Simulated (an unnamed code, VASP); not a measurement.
# Two plane-wave programs on Sc2Si3Se

Contents of INCAR:

```
SYSTEM = Sc2Si3Se
PREC     = Accurate       ! precision mode
ENCUT    = 600            ! plane-wave cutoff, eV
EDIFF    = 1E-6           ! SCF threshold, eV
ISMEAR   = 0              ! smearing method
SIGMA    = 0.1            ! smearing width, eV
LREAL    = .False.        ! projectors in reciprocal space
LASPH    = .True.         ! aspherical terms in the spheres
NELM     = 60             ! most SCF steps
ALGO     = Normal         ! electronic algorithm
ISIF     = 3              ! what is computed and relaxed
LWAVE    = .False.        ! write WAVECAR
LCHARG   = .False.        ! write CHGCAR
GGA      = PE             ! functional
IBRION   = 2              ! ionic algorithm
NSW      = 90             ! ionic steps
EDIFFG   = -0.04          ! ionic threshold
```

The input KPOINTS:

```
regular mesh
0
Gamma
  6 6 4
  0 0 0
```

Contents of POSCAR:

```
Sc2Si3Se
1.0
    5.6009775200      0.0000000000      0.0000000000
   -2.8004887600      4.8505888200      0.0000000000
    0.0000000000      0.0000000000      4.1367789900
Sc Si Se
2 3 1
Direct
    0.6666666700      0.3333333300      0.4961477200
    0.3333333300      0.6666666700      0.4961477200
    0.0000000000      0.5000000000      0.9950230700
    0.5000000000      0.0000000000      0.9950230700
    0.5000000000      0.5000000000      0.9950230700
    0.0000000000      0.0000000000      0.1926302600
```

Input for the unnamed code:

```yaml
crystal:
  lattice:
    - [5.60097752, 0.0, 0.0]
    - [-2.80048876, 4.85058882, 0.0]
    - [0.0, 0.0, 4.13677899]
  atoms:
    - { symbol: Sc, position: [0.66666667, 0.33333333, 0.49614772] }
    - { symbol: Sc, position: [0.33333333, 0.66666667, 0.49614772] }
    - { symbol: Si, position: [0.0, 0.5, 0.99502307] }
    - { symbol: Si, position: [0.5, 0.0, 0.99502307] }
    - { symbol: Si, position: [0.5, 0.5, 0.99502307] }
    - { symbol: Se, position: [0.0, 0.0, 0.19263026] }
basis:
  ecutwfc: 420
kpoints:
  mp_grid: { grid: [6, 6, 4] }
hamiltonian:
  xc: pbe
scf:
  occupations: { method: gaussian, width: 0.1 }
  lower_state_search: "off"
output:
  forces: true
  stress: true
  eigenvalues: true
relax:
  adjacent_minimum: "off"
  f_tol: 0.04
  max_steps: 70
  cell: { stress_tol: 0.4 }
```

Change from the starting cell: species swapped into the NaSn2Pd3 type (P6mm, No. 183).

Alike in both runs: task relaxation of cell and atoms; functional PBE; k mesh 6 × 6 × 4; occupations gaussian, width 0.1 eV; no spin polarisation.

|  | VASP | unnamed code |
| --- | --- | --- |
| version | VASP 6.6.1 | unnamed code |
| potentials or method | VASP PAW PBE potentials, release 64 (Sc_sv, Si, Se) | scalar-relativistic, plane waves, PAW |
| plane-wave cutoff (eV) | 600 | 420 |
| valence electrons in the cell | 40 | 50 |

VASP gave:

* gap on the k mesh at the Fermi level, each at its own relaxed structure (eV): none
* relaxed volume (Å³/atom): 18.84
* relaxed length of the cell vector where the two differ most in proportion (Å): 4.836

Q: Which values does the unnamed code return?

A: gap on the k mesh at the Fermi level, each at its own relaxed structure (eV): none; relaxed volume (Å³/atom): 18.87; relaxed length of the cell vector where the two differ most in proportion (Å): 4.823.

A gap of «none» marks a metal or a gap that the smearing closes. VASP's potentials hold 40 valence electrons a cell and the unnamed code's 50, so a difference there can come from the potentials and not from the codes.

The k mesh is coarse, so the values compare programs but aren't converged.

Time and hardware:

- unnamed code: 268 s of wall time on 1 thread of an AMD EPYC 7571, started by `dft run input.yaml --threads 1 --pin off --max-ram 2560MiB --backend cpu --events-out ev --progress --plain --runs-dir out`.

Each time is that of a single run on a host shared with other jobs, which can slow it. The unnamed code's time covers its whole relaxation, of 10 steps. The unnamed code was a development build.
